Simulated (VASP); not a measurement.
# SiC (F-43m) in VASP: dielectric tensor with PBE

Aim: the dielectric tensor of SiC with PBE.

Program: VASP 6.6.1. These are calculated values, not measurements. Logs are shortened: lines on timing, memory, paths and dates and some standing lists are left out, and cuts for length are marked.

## (1) The cell of the first run

The structure is cubic, space group F-43m (No. 216). Conventional cell: a = 4.358 Å, b = 4.358 Å, c = 4.358 Å, α = 90.00°, β = 90.00°, γ = 90.00°. Si (site symmetry -43m) has 4 C at 1.89 Å within 2.5 Å. Within 2.5 Å of C (site symmetry -43m) lie 4 Si at 1.89 Å.

## (2) Dielectric tensor, PBE

Contents of INCAR:

```
ALGO = Normal
EDIFF = 1E-8
ENCUT = 520
GGA = PE
GGA_COMPAT = F
ISIF = 2
ISMEAR = 0
LASPH = T
LCHARG = F
LEPSILON = T
LREAL = F
LWAVE = F
NELM = 120
PREC = Accurate
SIGMA = 0.01
```

Contents of KPOINTS:

```
k-points
0
Gamma
  8 8 8
```

Contents of POSCAR:

```
SiC
1.0
    0.0000000000      2.1790000000      2.1790000000
    2.1790000000      0.0000000000      2.1790000000
    2.1790000000      2.1790000000      0.0000000000
Si C
1 1
Direct
    0.0000000000      0.0000000000      0.0000000000
    0.2500000000      0.2500000000      0.2500000000
```

Potentials or basis: VASP PAW PBE potentials, release 64 (Si, C).

Started as:

```
$ cat potpaw_PBE.64/Si/POTCAR potpaw_PBE.64/C/POTCAR > POTCAR
$ mpirun -np 1 vasp_std > vasp.out
```

OUTCAR:

```text
EDIFF = 1E-8
   ENCUT = 520
   GGA = PE
   ISIF = 2
   ISMEAR = 0
   LASPH = T
   LEPSILON = T
   LREAL = F
   NELM = 120
   PREC = Accurate

 ion  position               nearest neighbor table
   1  0.000  0.000  0.000-   2 1.89   2 1.89   2 1.89   2 1.89
   2  0.250  0.250  0.250-   1 1.89   1 1.89   1 1.89   1 1.89

  LATTYP: Found a face centered cubic cell.
 ALAT       =     4.3580000000

  Lattice vectors:

 A1 = (   0.0000000000,   2.1790000000,   2.1790000000)
 A2 = (   2.1790000000,   0.0000000000,   2.1790000000)
 A3 = (   2.1790000000,   2.1790000000,   0.0000000000)

Analysis of symmetry for initial positions (statically):
=====================================================================
 Subroutine PRICEL returns:
 Original cell was already a primitive cell.

 Routine SETGRP: Setting up the symmetry group for a
 face centered cubic supercell.

 Subroutine GETGRP returns: Found 24 space group operations
 (whereof 24 operations were pure point group operations)
 out of a pool of 48 trial point group operations.

The static configuration has the point symmetry T_d .

Analysis of symmetry for dynamics (positions and initial velocities):
=====================================================================
 Subroutine PRICEL returns:
 Original cell was already a primitive cell.

 Routine SETGRP: Setting up the symmetry group for a
 face centered cubic supercell.

 Subroutine GETGRP returns: Found 24 space group operations
 (whereof 24 operations were pure point group operations)
 out of a pool of 48 trial point group operations.

The dynamic configuration has the point symmetry T_d .

 Subroutine INISYM returns: Found 24 space group operations
 (whereof 24 operations are pure point group operations),
 and found     1 'primitive' translations

----------------------------------------------------------------------------------------

                                     Primitive cell

  volume of cell :      20.6920

  direct lattice vectors                    reciprocal lattice vectors
     0.000000000  2.179000000  2.179000000    -0.229463056  0.229463056  0.229463056
     2.179000000  0.000000000  2.179000000     0.229463056 -0.229463056  0.229463056
     2.179000000  2.179000000  0.000000000     0.229463056  0.229463056 -0.229463056

  length of vectors
     3.081571352  3.081571352  3.081571352     0.397441672  0.397441672  0.397441672

  position of ions in fractional coordinates (direct lattice)
     0.000000000  0.000000000  0.000000000
     0.250000000  0.250000000  0.250000000

  ion indices of the primitive-cell ions
   primitive index   ion index
                 1           1
                 2           2

----------------------------------------------------------------------------------------

 KPOINTS: k-points

Automatic generation of k-mesh.
 Grid dimensions read from file:
 generate k-points for:    8    8    8

 Generating k-lattice:

  Cartesian coordinates                     Fractional coordinates (reciprocal lattice)
    -0.028682882  0.028682882  0.028682882     0.125000000  0.000000000  0.000000000
     0.028682882 -0.028682882  0.028682882     0.000000000  0.125000000  0.000000000
     0.028682882  0.028682882 -0.028682882     0.000000000  0.000000000  0.125000000

  Length of vectors
     0.049680209  0.049680209  0.049680209

  Shift w.r.t. Gamma in fractional coordinates (k-lattice)
     0.000000000  0.000000000  0.000000000

 Subroutine IBZKPT returns following result:
[... 71 lines left out ...]
  Fermi-wavevector in a.u.,A,eV,Ry     =   1.192626  2.253736 19.352338  1.422357
  Thomas-Fermi vector in A             =   2.328660
   LORBIT       =      0    0 simple, 1 ext, 2 COOP (PROOUT), +10 PAW based schemes
   GGA     = PE    functional components
   LHFCALC =     F    Hartree Fock is set to
   AEXX    =    0.0000 exact exchange contribution
   IVDW    =     0    specifies the selected vdW correction
   LEPSILON=     T    determine dielectric tensor
   LRPA    =     F    only Hartree local field effects (RPA)
 non-spin polarized calculation
 Gauss-broadening in eV      SIGMA  =   0.01
  energy-cutoff  :      520.00
  volume of cell :       20.69
 maximum number of plane-waves:       568
   NGX = 11   NGY = 11   NGZ = 11

--------------------------------------- Ionic step        1  -------------------------------------------

 number of electron       8.0000001 magnetization

 E-fermi :   8.2060     XC(G=0): -11.3559

 val. band max:        8.1079621830   @ k =   0.0000   0.0000   0.0000
 cond. band min:       9.4641230373   @ k =   0.5000   0.5000   0.0000
 fundamental gap:      1.3561608543
 Fermi energy:         8.2060287042

 k-point     1 :       0.0000    0.0000    0.0000
  band No.  band energies     occupation
      1      -7.2958      2.00000
      2       8.1080      2.00000
      3       8.1080      2.00000
      4       8.1080      2.00000
      5      14.3418      0.00000
      6      15.4145      0.00000
      7      15.4145      0.00000
      8      15.4145      0.00000
[... 243 lines left out ...]
 k-point    24 :      -0.3750    0.2500    0.1250
  band No.  band energies     occupation
      1      -3.0808      2.00000
      2       0.2814      2.00000
      3       4.4003      2.00000
      4       5.8502      2.00000
      5      13.3557      0.00000
      6      15.3834      0.00000
      7      18.2568      0.00000
      8      19.1086      0.00000

 [... further k-points ...]

  FORCE on cell =-STRESS in cart. coord.  units (eV):
  Direction    XX          YY          ZZ          XY          YZ          ZX
  --------------------------------------------------------------------------------------
  -------------------------------------------------------------------------------------
  Total        0.4153865      0.4153865      0.4153865     -0.0000000      0.0000000      0.0000000
  in kB       32.1633533     32.1633533     32.1633533     -0.0000000      0.0000000      0.0000000
  external PRESSURE =      32.1633533 kB  Pullay stress =       0.0000000 kB

 VOLUME and BASIS-vectors are now :
 -----------------------------------------------------------------------------
  energy-cutoff  :      520.00
  volume of cell :       20.69
      direct lattice vectors                 reciprocal lattice vectors
     0.000000000  2.179000000  2.179000000    -0.229463056  0.229463056  0.229463056
     2.179000000  0.000000000  2.179000000     0.229463056 -0.229463056  0.229463056
     2.179000000  2.179000000  0.000000000     0.229463056  0.229463056 -0.229463056

 POSITION                                       TOTAL-FORCE (eV/Angst)
 -----------------------------------------------------------------------------------
      0.00000      0.00000      0.00000         0.000000      0.000000      0.000000
      1.08950      1.08950      1.08950        -0.000000     -0.000000     -0.000000
 -----------------------------------------------------------------------------------
    total drift:                                0.000000      0.000000      0.000000

  FREE ENERGIE OF THE ION-ELECTRON SYSTEM (eV)
  ---------------------------------------------------
  free  energy   TOTEN  =       -15.0566645918 eV

  energy  without entropy=      -15.0566645918  energy(sigma->0) =      -15.05666459

 HEAD OF MICROSCOPIC STATIC DIELECTRIC TENSOR (INDEPENDENT PARTICLE, excluding Hartree and local field effects)
 ------------------------------------------------------
           7.345521    -0.000000    -0.000000
          -0.000000     7.345521    -0.000000
           0.000000    -0.000000     7.345521
 ------------------------------------------------------

 Free energy of the ion-electron system (eV)
  ---------------------------------------------------
  ---------------------------------------------------
  free energy    TOTEN  =        -0.37631580 eV

  energy without entropy =       -0.37631580

------------------------ aborting loop because EDIFF is reached ----------------------------------------

--------------------------------------- Ionic step        2  -------------------------------------------

------------------------ aborting loop because EDIFF is reached ----------------------------------------

--------------------------------------- Ionic step        3  -------------------------------------------

 Free energy of the ion-electron system (eV)
  ---------------------------------------------------
  ---------------------------------------------------
  free energy    TOTEN  =        -0.37631591 eV

  energy without entropy =       -0.37631591

------------------------ aborting loop because EDIFF is reached ----------------------------------------

 PIEZOELECTRIC TENSOR FIELD DIRECTION 3  (e Angst)
 -----------------------------------------------------------------------------
    -0.00050 -1.28186  0.00000           ( -0.00000 -0.05478  0.00000)
    -1.28186 -0.00050  0.00000           ( -0.05478 -0.00000  0.00000)
     0.00000  0.00000  0.00053           (  0.00000  0.00000 -0.00000)

 PIEZOELECTRIC TENSOR FIELD DIRECTION 3  (C/m^2)
 -----------------------------------------------------------------------------
    -0.00038 -0.99254  0.00000
    -0.99254 -0.00038  0.00000
     0.00000  0.00000  0.00041

 MACROSCOPIC STATIC DIELECTRIC TENSOR (including local field effects in DFT)
 ------------------------------------------------------
           7.110590    -0.000000     0.000000
          -0.000000     7.110590    -0.000000
           0.000000    -0.000000     7.110590
 ------------------------------------------------------

 PIEZOELECTRIC TENSOR (including local field effects)  for field in x, y, z        (e  Angst)
          XX          YY          ZZ          XY          YZ          ZX
  --------------------------------------------------------------------------------
  x     0.00000    -0.00000     0.00000     0.00000    -1.27840     0.00000
  y    -0.00000    -0.00000    -0.00000     0.00000     0.00000    -1.27840
  z     0.00000     0.00000     0.00000    -1.27840     0.00000     0.00000

 PIEZOELECTRIC TENSOR (including local field effects)  for field in x, y, z        (C/m^2)
          XX          YY          ZZ          XY          YZ          ZX
  --------------------------------------------------------------------------------
  x     0.00000    -0.00000     0.00000     0.00000    -0.98986     0.00000
  y    -0.00000    -0.00000    -0.00000     0.00000     0.00000    -0.98986
  z     0.00000     0.00000     0.00000    -0.98986     0.00000     0.00000

 BORN EFFECTIVE CHARGES (including local field effects) (in |e|, cummulative output)
 ---------------------------------------------------------------------------------
 ion    1
    1     2.70153     0.00000     0.00000
    2     0.00000     2.70153     0.00000
    3     0.00000     0.00000     2.70153
 ion    2
    1    -2.70153     0.00000     0.00000
    2     0.00000    -2.70153     0.00000
    3     0.00000     0.00000    -2.70153
```

Wall time 47 s (1 thread of Intel Xeon (Emerald Rapids), shared host); peak memory 0.16 GiB.

What came out:

- Band gap on the k mesh: 1.36 eV (least direct gap 4.54 eV)
- Electronic dielectric tensor (diagonal): 7.11
- Born charges (mean of the diagonal): Si +2.70; C -2.70 e

Electronic dielectric tensor:
```
7.11 0.00 0.00
0.00 7.11 0.00
0.00 0.00 7.11
```

Born effective charge tensors (e):
atom 1, Si
```
2.70 0.00 0.00
0.00 2.70 0.00
0.00 0.00 2.70
```
atom 2, C
```
-2.70  0.00  0.00
 0.00 -2.70  0.00
 0.00  0.00 -2.70
```
